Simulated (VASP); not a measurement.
Input of a VASP 6.6.1 run:

File INCAR:

```
  PREC = Accurate
  ENCUT = 520
  EDIFF = 1E-6
  ISMEAR = 0
  SIGMA = 0.15
  LREAL = F
  LASPH = T
  NELM = 80
  ALGO = Normal
  ISIF = 2
  LWAVE = F
  LCHARG = F
  GGA = PS
  NBANDS = 10
```

KPOINTS

```
regular mesh
0
Gamma
  12 12 12
```

POSCAR

```
Rb
1.0
    0.0000000000      3.7490812101      3.7490812101
    3.7490812101      0.0000000000      3.7490812101
    3.7490812101      3.7490812101      0.0000000000
Rb
1
Direct
    0.0000000000      0.0000000000      0.0000000000
```

Potentials or basis: VASP PAW PBE potentials, release 64 (Rb_sv).

The run is started by

```console
$ cat potpaw_PBE.64/Rb_sv/POTCAR > POTCAR
$ mpirun -np 1 vasp_std > vasp.out
```

Question: Estimate the pressure.

Answer: -0.4 GPa.

Question: What does it give for the band gap on the k mesh?

Answer: Zero (an odd number of electrons rules out a gap without spin polarisation).

Caveat: the cell differs from its parent crystal (strain +0.030 along x and y, +0.030 along z); the PAW data sets were made with another functional, which shifts forces and pressure a little.

Cost: the PBEsol single point behind this took 46 s on one MPI rank of Intel Xeon Platinum 8488C (Sapphire Rapids). The host was shared with other jobs, which can slow a run.
